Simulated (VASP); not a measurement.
A run of VASP 6.6.1 is set up as follows.

File INCAR:

```
SYSTEM = GaN
PREC = Accurate
ENCUT = 600
EDIFF = 1E-7
ISMEAR = 0
SIGMA = 0.02
LREAL = .False.
LASPH = .True.
NELM = 60
ALGO = Normal
ISIF = 4
LWAVE = .False.
LCHARG = .False.
GGA = PE
IBRION = 2
NSW = 50
EDIFFG = -0.01
```

The input KPOINTS:

```
Automatic mesh
0
Gamma
  12 12 6
  0 0 0
```

File POSCAR:

```
GaN
1.0
    3.2815513783      0.0000000000      0.0000000000
   -1.6407756892      2.8419068575      0.0000000000
    0.0000000000      0.0000000000      5.3458610794
Ga N
2 2
Direct
    0.3333333333      0.6666666667     -0.0008683129
    0.6666666667      0.3333333333      0.4991316871
    0.3333333333      0.6666666667      0.3758683129
    0.6666666667      0.3333333333      0.8758683129
```

Potentials or basis: VASP PAW PBE potentials, release 64 (Ga_d, N).

Command:

```console
$ cat potpaw_PBE.64/Ga_d/POTCAR potpaw_PBE.64/N/POTCAR > POTCAR
$ mpirun -np 1 vasp_std > vasp.out
```

**Question.** What does it give for the band gap on the k mesh?

**Answer.** 1.33 eV.

Final structure:
```
Ga N
1.0
     3.28155    0.00000    0.00000
    -1.64078    2.84191    0.00000
     0.00000    0.00000    5.34586
Ga N
2 2
Direct
  0.33333 0.66667 0.99913
  0.66667 0.33333 0.49913
  0.33333 0.66667 0.37587
  0.66667 0.33333 0.87587
```

Caveat: the relaxation stopped at its first step, so nothing moved.

Timing: the PBE cell relaxation behind this (4 atoms in its input) took 91 s (wall time) on one MPI rank of AMD EPYC 9R45 (Zen 5). The host was shared, so the time is rough.
